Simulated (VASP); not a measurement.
# NiGe (Pnma) in VASP: notebook

The runs below take NiGe through single point, with PBE.

All numbers are computed with VASP 6.6.1; they aren't measurements. Logs are shortened: lines on timing, memory, paths and dates and some standing lists are left out, and cuts for length are marked.

**1. The cell of the first run**

The structure is orthorhombic, space group Pnma (No. 62). The conventional cell has a = 5.394 Å, b = 3.484 Å, c = 5.845 Å, α = 90.00°, β = 90.00°, γ = 90.00°. Ni (site symmetry m) has 6 Ge at 2.35 to 2.52 Å and 4 Ni at 2.78 to 2.83 Å within 3.1 Å. Within 3.1 Å of Ge (site symmetry m) lie 6 Ni at 2.35 to 2.52 Å and 2 Ge at 2.88 Å.

**2. Single point, PBE**

Contents of INCAR:

```
SYSTEM = NiGe
PREC = Accurate
ENCUT = 520
EDIFF = 1E-6
ISMEAR = 1
SIGMA = 0.1
LREAL = Auto
LASPH = .True.
NELM = 80
ALGO = Normal
ISIF = 2
LWAVE = .False.
LCHARG = .False.
GGA = PE
ISYM = 0
NBANDS = 214
LUSENCCL = .False.
```

Contents of KPOINTS:

```
regular mesh
0
Gamma
  3 2 3
  0 0 0
```

Contents of POSCAR:

```
NiGe
1.0
   -5.3940674199      3.4839932559      5.8446087931
    5.3940674199     -3.4839932559      5.8446087931
    5.3940674199      3.4839932559     -5.8446087931
Ni Ge
16 16
Direct
    0.4704075453      0.0981652646      0.8777577193
    0.4704075453      0.5981652646      0.3777577193
    0.9704075453      0.0981652646      0.3777577193
    0.9704075453      0.5981652646      0.8777577193
    0.0295924547      0.4018347354      0.1222422807
    0.0295924547      0.9018347354      0.6222422807
    0.5295924547      0.4018347354      0.6222422807
    0.5295924547      0.9018347354      0.1222422807
    0.0295924547      0.4073501740      0.6277577193
    0.0295924547      0.9073501740      0.1277577193
    0.5295924547      0.4073501740      0.1277577193
    0.5295924547      0.9073501740      0.6277577193
    0.4704075453      0.0926498260      0.3722422807
    0.4704075453      0.5926498260      0.8722422807
    0.9704075453      0.0926498260      0.8722422807
    0.9704075453      0.5926498260      0.3722422807
    0.1687574195      0.3889509276      0.4701935081
    0.1687574195      0.8889509276      0.9701935081
    0.6687574195      0.3889509276      0.9701935081
    0.6687574195      0.8889509276      0.4701935081
    0.3312425805      0.1110490724      0.5298064919
    0.3312425805      0.6110490724      0.0298064919
    0.8312425805      0.1110490724      0.0298064919
    0.8312425805      0.6110490724      0.5298064919
    0.3312425805      0.3014360885      0.2201935081
    0.3312425805      0.8014360885      0.7201935081
    0.8312425805      0.3014360885      0.7201935081
    0.8312425805      0.8014360885      0.2201935081
    0.1687574195      0.1985639115      0.7798064919
    0.1687574195      0.6985639115      0.2798064919
    0.6687574195      0.1985639115      0.2798064919
    0.6687574195      0.6985639115      0.7798064919
```

Potentials or basis: VASP PAW PBE potentials, release 64 (Ni, Ge_d).

Launch:

```sh
cat potpaw_PBE.64/Ni/POTCAR potpaw_PBE.64/Ge_d/POTCAR > POTCAR
mpirun -np 1 vasp_std > vasp.out
```

OUTCAR:

```text
SYSTEM = NiGe
   PREC = Accurate
   ENCUT = 520
   EDIFF = 1E-6
   ISMEAR = 1
   LREAL = Auto
   LASPH = .True.
   NELM = 80
   ISIF = 2
   GGA = PE
   ISYM = 0

 ion  position               nearest neighbor table
   1  0.470  0.098  0.878-  26 2.35  21 2.41  23 2.41  31 2.47  29 2.47  19 2.52  12 2.78  11 2.78
                             8 2.83   6 2.83
   2  0.470  0.598  0.378-  25 2.35  22 2.41  24 2.41  32 2.47  30 2.47  20 2.52  11 2.78  12 2.78
                             7 2.83   5 2.83
   3  0.970  0.098  0.378-  28 2.35  23 2.41  21 2.41  29 2.47  31 2.47  17 2.52  10 2.78   9 2.78
                             6 2.83   8 2.83
   4  0.970  0.598  0.878-  27 2.35  24 2.41  22 2.41  30 2.47  32 2.47  18 2.52   9 2.78  10 2.78
                             5 2.83   7 2.83
   5  0.030  0.402  0.122-  30 2.35  17 2.41  19 2.41  27 2.47  25 2.47  23 2.52  16 2.78  15 2.78
                             4 2.83   2 2.83
   6  0.030  0.902  0.622-  29 2.35  18 2.41  20 2.41  28 2.47  26 2.47  24 2.52  15 2.78  16 2.78
                             3 2.83   1 2.83
   7  0.530  0.402  0.622-  32 2.35  19 2.41  17 2.41  25 2.47  27 2.47  21 2.52  14 2.78  13 2.78
                             2 2.83   4 2.83
   8  0.530  0.902  0.122-  31 2.35  20 2.41  18 2.41  26 2.47  28 2.47  22 2.52  13 2.78  14 2.78
                             1 2.83   3 2.83
   9  0.030  0.407  0.628-  17 2.35  29 2.41  31 2.41  22 2.47  24 2.47  27 2.52   4 2.78   3 2.78
[... 43 lines left out ...]
  31  0.669  0.199  0.280-   8 2.35  11 2.41   9 2.41   1 2.47   3 2.47  13 2.52  25 2.88  27 2.88

  32  0.669  0.699  0.780-   7 2.35  12 2.41  10 2.41   2 2.47   4 2.47  14 2.52  26 2.88  28 2.88

IMPORTANT INFORMATION: All symmetrisations will be switched off!
NOSYMM: (Re-)initialisation of all symmetry stuff for point group C_1.

----------------------------------------------------------------------------------------

                                     Primitive cell

  volume of cell :     439.3485

  direct lattice vectors                    reciprocal lattice vectors
    -5.394067420  3.483993256  5.844608793     0.000000000  0.143513481  0.085548925
     5.394067420 -3.483993256  5.844608793     0.092694429  0.000000000  0.085548925
     5.394067420  3.483993256 -5.844608793     0.092694429  0.143513481  0.000000000

  length of vectors
     8.682950206  8.682950206  8.682950206     0.167077042  0.126138320  0.170846061

  position of ions in fractional coordinates (direct lattice)
     0.470407545  0.098165265  0.877757719
     0.470407545  0.598165265  0.377757719
     0.970407545  0.098165265  0.377757719
     0.970407545  0.598165265  0.877757719
     0.029592455  0.401834735  0.122242281
     0.029592455  0.901834735  0.622242281
[... 24 lines left out ...]
     0.668757419  0.198563912  0.279806492
     0.668757419  0.698563912  0.779806492

  ion indices of the primitive-cell ions
   primitive index   ion index
                 1           1
                 2           2
                 3           3
                 4           4
                 5           5
                 6           6
[... 24 lines left out ...]
                31          31
                32          32

----------------------------------------------------------------------------------------

 KPOINTS: regular mesh

Automatic generation of k-mesh.
 Grid dimensions read from file:
 generate k-points for:    3    2    3

 Generating k-lattice:

  Cartesian coordinates                     Fractional coordinates (reciprocal lattice)
     0.000000000  0.047837827  0.028516308     0.333333333  0.000000000  0.000000000
     0.046347215  0.000000000  0.042774463     0.000000000  0.500000000 -0.000000000
     0.030898143  0.047837827  0.000000000     0.000000000  0.000000000  0.333333333

  Length of vectors
     0.055692347  0.063069160  0.056948687

  Shift w.r.t. Gamma in fractional coordinates (k-lattice)
     0.000000000  0.000000000  0.000000000

 -----------------------------------------------------------------------------
|                                                                             |
|           W    W    AA    RRRRR   N    N  II  N    N   GGGG   !!!           |
|           W    W   A  A   R    R  NN   N  II  NN   N  G    G  !!!           |
|           W    W  A    A  R    R  N N  N  II  N N  N  G       !!!           |
|           W WW W  AAAAAA  RRRRR   N  N N  II  N  N N  G  GGG   !            |
|           WW  WW  A    A  R   R   N   NN  II  N   NN  G    G                |
|           W    W  A    A  R    R  N    N  II  N    N   GGGG   !!!           |
|                                                                             |
|     Your reciprocal lattice and k-lattice belong to different lattice       |
|     classes:                                                                |
|                                                                             |
|        The reciprocal lattice is face-centered orthorhombic,                |
|        whereas your k-lattice is triclinic.                                 |
|                                                                             |
|     Results are often still useful ...                                      |
|                                                                             |
 -----------------------------------------------------------------------------

 WARNING: IBZKPT: internal override: KBLOWUP is changed to .FALSE.
      ... skipping the blow-up phase ...

 Subroutine IBZKPT returns following result:
 ===========================================

 Found     10 irreducible k-points:

 Following reciprocal coordinates:
            Coordinates               Weight
  0.000000  0.000000  0.000000      1.000000
  0.333333  0.000000  0.000000      2.000000
  0.000000  0.500000  0.000000      1.000000
  0.333333  0.500000  0.000000      2.000000
  0.000000  0.000000  0.333333      2.000000
  0.333333  0.000000  0.333333      2.000000
 -0.333333  0.000000  0.333333      2.000000
  0.000000  0.500000  0.333333      2.000000
  0.333333  0.500000  0.333333      2.000000
 -0.333333  0.500000  0.333333      2.000000
   k-points           NKPTS =     10   k-points in BZ     NKDIM =     10   number of bands    NBANDS=    214
   number of dos      NEDOS =    301   number of ions     NIONS =     32
   total plane-waves  NPLWV = 343000
   dimension x,y,z NGX =    70 NGY =   70 NGZ =   70
   dimension x,y,z NGXF=   140 NGYF=  140 NGZF=  140
   ions per type =              16  16
   NGX,Y,Z   is equivalent  to a cutoff of  13.40, 13.40, 13.40 a.u.
   NGXF,Y,Z  is equivalent  to a cutoff of  26.80, 26.80, 26.80 a.u.
 SYSTEM =  NiGe
   PREC   = accura    normal or accurate (medium, high low for compatibility)
   ISTART =      0    job   : 0-new  1-cont  2-samecut
   ICHARG =      2    charge: 1-file 2-atom 10-const
   ISPIN  =      1    spin polarized calculation?
   LNONCOLLINEAR =      F non collinear calculations
   LSORBIT =      F    spin-orbit coupling
   LASPH  =      T    aspherical Exc in radial PAW
   ENCUT  =  520.0 eV  38.22 Ry    6.18 a.u.  16.14 16.14 16.14*2*pi/ulx,y,z
   NELM   =     80;   NELMIN=  2; NELMDL= -5     # of ELM steps
   EDIFF  = 0.1E-05   stopping-criterion for ELM
   LREAL  =      T    real-space projection
   EDIFFG = 0.1E-04   stopping-criterion for IOM
   NSW    =      0    number of steps for IOM
   IBRION =     -1    ionic relax: 0-MD 1-quasi-New 2-CG
   NFREE  =      0    steps in history (QN), initial steepest desc. (CG)
   ISIF   =      2    stress and relaxation
   ISYM   =      0    0-nonsym 1-usesym 2-fastsym
   POTIM  = 0.5000    time-step for ionic-motion
   TEBEG  =    0.0;   TEEND  =   0.0 temperature during run
   PSTRESS=    0.0 pullay stress
   NELECT =     384.0000    total number of electrons
   NUPDOWN=      -1.0000    fix difference up-down
   EMIN   =  10.00;   EMAX   =-10.00  energy-range for DOS
   EFERMI =   0.00;   METHOD = LEGACY
   ISMEAR =     1;   SIGMA  =   0.10  broadening in eV -4-tet -1-fermi 0-gaus
   EFERMI_NEDOS =   21; number of points for ismear=-14 and -15
   IALGO  =     38    algorithm
   IMIX   =      4    mixing-type and parameters
     AMIX     =   0.40;   BMIX     =  1.00
     AMIX_MAG =   1.60;   BMIX_MAG =  1.00
  volume/ion in A,a.u.               =      13.73        92.65
  Fermi-wavevector in a.u.,A,eV,Ry     =   1.565245  2.957883 33.334145  2.449991
  Thomas-Fermi vector in A             =   2.667749
   LORBIT       =      0    0 simple, 1 ext, 2 COOP (PROOUT), +10 PAW based schemes
   GGA     = PE    functional components
   LHFCALC =     F    Hartree Fock is set to
   AEXX    =    0.0000 exact exchange contribution
   IVDW    =     0    specifies the selected vdW correction
   LEPSILON=     F    determine dielectric tensor
   LRPA    =     F    only Hartree local field effects (RPA)
 non-spin polarized calculation
 Methfessel and Paxton  Order N= 1 SIGMA  =   0.10
  energy-cutoff  :      520.00
  volume of cell :      439.35
 maximum number of plane-waves:     11847
 NGX is ok and might be reduce to    70

 number of electron     384.0000028 magnetization

 Free energy of the ion-electron system (eV)
  ---------------------------------------------------
  ext. energy  EPLUGINS =         0.00000000
  ---------------------------------------------------
  free energy    TOTEN  =      -169.71004040 eV

  energy without entropy =     -169.71537536  energy(sigma->0) =     -169.71181872

 E-fermi :   8.6884     XC(G=0): -12.3993

 val. band max:        8.6816646456   @ k =   0.3333   0.0000   0.3333
 cond. band min:       8.6965303491   @ k =   0.3333   0.5000   0.0000
 fundamental gap:      0.0148657035
 Fermi energy:         8.6883663387

 k-point     1 :       0.0000    0.0000    0.0000
  band No.  band energies     occupation
      1     -16.0716      2.00000
      2     -16.0646      2.00000
      3     -16.0634      2.00000
      4     -16.0593      2.00000
      5     -16.0584      2.00000
      6     -16.0579      2.00000
[... 2059 lines left out ...]
    203      10.7208      0.00000
    204      10.7846      0.00000
 [bands above 204 left out]

------------------------ aborting loop because EDIFF is reached ----------------------------------------

  FORCE on cell =-STRESS in cart. coord.  units (eV):
  Direction    XX          YY          ZZ          XY          YZ          ZX
  --------------------------------------------------------------------------------------
  -------------------------------------------------------------------------------------
  Total        1.3433559      0.7451283     -0.5795897     -0.1631515     -1.1630054     -0.0520283
  in kB        4.8988323      2.7172685     -2.1135967     -0.5949664     -4.2411457     -0.1897323
  external PRESSURE =       1.8341680 kB  Pullay stress =       0.0000000 kB

 VOLUME and BASIS-vectors are now :
 -----------------------------------------------------------------------------
  energy-cutoff  :      520.00
  volume of cell :      439.35
      direct lattice vectors                 reciprocal lattice vectors
    -5.394067420  3.483993256  5.844608793     0.000000000  0.143513481  0.085548925
     5.394067420 -3.483993256  5.844608793     0.092694429  0.000000000  0.085548925
     5.394067420  3.483993256 -5.844608793     0.092694429  0.143513481  0.000000000

 POSITION                                       TOTAL-FORCE (eV/Angst)
 -----------------------------------------------------------------------------------
      2.72678      4.35499     -1.80706         0.030127     -0.018499     -0.030586
      2.72678      0.87100      4.03754         0.030103     -0.018497     -0.030572
     -2.66728      4.35499      4.03754         0.030088     -0.018492     -0.030579
      2.72678      4.35499      4.03754         0.030119     -0.018496     -0.030590
      2.66728     -0.87100      1.80706        -0.030129      0.018478      0.030599
      8.06135     -0.87100      1.80706        -0.030091      0.018505      0.030603
[... 24 lines left out ...]
     -1.02696      2.61299      3.43379         0.015846     -0.011350      0.014404
      4.36711      2.61299      3.43379         0.015844     -0.011329      0.014388
 -----------------------------------------------------------------------------------
    total drift:                                0.000015     -0.000012      0.000018

  FREE ENERGIE OF THE ION-ELECTRON SYSTEM (eV)
  ---------------------------------------------------
  free  energy   TOTEN  =      -169.7100403952 eV

  energy  without entropy=     -169.7153753640  energy(sigma->0) =     -169.71181872
```

It took 8.6 min on 1 × NVIDIA H100 80GB with 1 thread of AMD EPYC 7R13 (Zen 3), shared host; peak memory 1.9 GiB.

What came out:

- Free energy: -169.7100 eV
- Pressure: 0.2 GPa
- Largest force: 0.047 eV/Å
- Band gap on the k mesh: zero (bands 192 and 193 overlap by 0.52 eV)

Forces in eV/Å, atoms in the order of the input:
```
Ni   0.030 -0.018 -0.031
Ni   0.030 -0.018 -0.031
Ni   0.030 -0.018 -0.031
Ni   0.030 -0.018 -0.031
Ni  -0.030  0.018  0.031
Ni  -0.030  0.019  0.031
Ni  -0.030  0.019  0.031
Ni  -0.030  0.018  0.031
Ni   0.017  0.001  0.035
Ni   0.017  0.001  0.035
Ni   0.017  0.001  0.035
Ni   0.017  0.001  0.035
Ni  -0.017 -0.001 -0.035
Ni  -0.017 -0.001 -0.035
Ni  -0.017 -0.001 -0.035
Ni  -0.017 -0.001 -0.035
Ge   0.003 -0.016  0.017
Ge   0.003 -0.016  0.017
Ge   0.003 -0.016  0.017
Ge   0.003 -0.016  0.017
Ge  -0.003  0.016 -0.017
Ge  -0.003  0.016 -0.017
Ge  -0.003  0.016 -0.017
Ge  -0.003  0.016 -0.017
Ge  -0.016  0.011 -0.014
Ge  -0.016  0.011 -0.014
Ge  -0.016  0.011 -0.014
Ge  -0.016  0.011 -0.014
Ge   0.016 -0.011  0.014
Ge   0.016 -0.011  0.014
Ge   0.016 -0.011  0.014
Ge   0.016 -0.011  0.014
```

Caveat: the k points lie up to 0.40 Å⁻¹ apart, too coarse for converged energies and pressures of a metal.

(Part 1 of 2 ends here.)
